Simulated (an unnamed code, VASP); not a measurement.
**One calculation of As, two programs**

POSCAR

```
As
1.0
    1.7950784285      1.0363890139      5.0542643309
   -1.7950784285      1.0363890139      5.0542643309
    0.0000000000     -2.0727780278      5.0542643309
As
2
Direct
    0.7883402482      0.7883402482      0.7883402482
    0.2116597518      0.2116597518      0.2116597518
```

File INCAR.step1:

```
PREC = Accurate ; ENCUT = 520
ISMEAR = -1 ; SIGMA = 0.1
LREAL = False ; LASPH = True
NELM = 60 ; NBANDS = 12
GGA = PE ; ALGO = Normal
EDIFF = 1E-4 ; LWAVE = True
LCHARG = False
```

The input INCAR.step2:

```
PREC = Accurate ; ENCUT = 520
EDIFF = 1E-7 ; ISMEAR = -1
SIGMA = 0.1 ; LREAL = False
LASPH = True ; NELM = 60
ALGO = Normal ; ISIF = 2
LWAVE = False ; LCHARG = True
METAGGA = R2SCAN ; LMIXTAU = True
LELF = True ; LVHAR = True
NBANDS = 12 ; ISTART = 1
```

File KPOINTS:

```
regular mesh
0
Gamma
  11 11 11
```

Input for the unnamed code:

```yaml
crystal:
  lattice:
    - [1.7950784285, 1.0363890139, 5.0542643309]
    - [-1.7950784285, 1.0363890139, 5.0542643309]
    - [0.0, -2.0727780278, 5.0542643309]
  atoms:
    - { symbol: As, position: [0.7883402482, 0.7883402482, 0.7883402482] }
    - { symbol: As, position: [0.2116597518, 0.2116597518, 0.2116597518] }
hamiltonian:
  xc: r2scan
  pseudopotentials:
    kind: paw
    paw:
      As: "pseudopotentials/As.paw"
basis:
  ecutwfc: 500
  fft_grid_basis: typed
kpoints:
  mp_grid: { grid: [11, 11, 11], shift: [0, 0, 0] }
magnetization:
  spin_polarized: false
scf:
  occupations: { method: fermi_dirac, width: 0.1 }
  lower_state_search: "off"
output:
  stress: true
  write_density: true
  write_potential: true
  elf: true
  volumetric_format: npy
```

Alike in both runs: task single point; functional r2SCAN; k mesh 11 × 11 × 11; occupations fermi-dirac, width 0.1 eV; no spin polarisation.

```csv
,VASP,unnamed code
version,VASP 6.6.1,unnamed code
potentials or method,"VASP PAW PBE potentials, release 64 (As)","plane waves (500 eV) with PAW, scalar-relativistic"
plane-wave cutoff (eV),520,500
valence electrons in the cell,10,30
```

```tsv
	VASP	unnamed code	unnamed code less VASP
pressure (GPa)	0.1	0.0	-0.13
traceless stress, the component that is largest in VASP (GPa)	0.12	0.03	-0.093
```

VASP's potentials were made for PBE, not for r2SCAN. VASP's potentials hold 10 valence electrons a cell and the unnamed code's 30, so a difference there can come from the potentials and not from the codes.

How long it took:

|  | unnamed code | VASP |
| --- | --- | --- |
| wall time | 13 s | not given |
| run on | 2 threads | 1 core |
| processor | Arm Neoverse V1 | Intel Xeon 6975P-C (Granite Rapids) |
| launch command | `dft run input.yaml --threads 2 --pin off --max-ram 5120MiB --backend cpu --events-out ev --progress --plain --runs-dir out` | `mpirun -np 1 vasp_std > vasp.out` |

Each time is that of a single run on a host shared with other jobs, which can slow it. A time includes anything else that the run computed. The unnamed code was a development build.
